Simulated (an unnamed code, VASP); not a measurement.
## One calculation of LiCl, two programs

```xyz
10
Lattice="3.6271 0.0000 0.0000 0.0000 3.6271 0.0000 0.0000 0.0000 27.2590" Properties=species:S:1:pos:R:3 pbc="T T T"
Li    1.8136    1.8136    8.5000
Li    0.0000    0.0000   11.0648
Li    1.8136    1.8136   13.6325
Li    0.0000    0.0000   16.2609
Li    1.8136    1.8136   18.6731
Cl    0.0000    0.0000    8.5000
Cl    1.8136    1.8136   11.0648
Cl    0.0000    0.0000   13.6427
Cl    1.8136    1.8136   16.2034
Cl    0.0000    0.0000   18.8567
```

Alike in both runs: task single point; functional PBE; k mesh 24 × 24 × 1; occupations gaussian, width 0.05 eV; no spin polarisation.

|  | VASP | unnamed code |
| --- | --- | --- |
| version | VASP 6.6.1 | unnamed code |
| potentials or method | VASP PAW PBE potentials, release 64 (Li_sv, Cl) | scalar-relativistic, plane waves, PAW |
| plane-wave cutoff (eV) | 520 | 420 |
| valence electrons in the cell | 50 | 50 |

```csv
,VASP,unnamed code,unnamed code less VASP
gap on the k mesh at the Fermi level (eV),5.41,5.40,-0.007
rms of the force components (eV/Å),0.080,0.080,+0.0001
```

With one functional, cell and mesh, what is left measures potentials, basis and numerics.

Noted on VASP's run: the cutoff is under 1.25 times that of the potentials, so the pressure is a little rough.

Cost of the runs:

- unnamed code: 5.4 min of wall time on 1 thread of an Arm Neoverse N1, started by `dft run input.yaml --threads 1 --pin off --max-ram 2211MiB --backend cpu --events-out ev --progress --plain --runs-dir out`.

Each run was timed once on a host shared with other jobs, which can slow it. A run may also have computed things that aren't shown. The unnamed code was a development build.
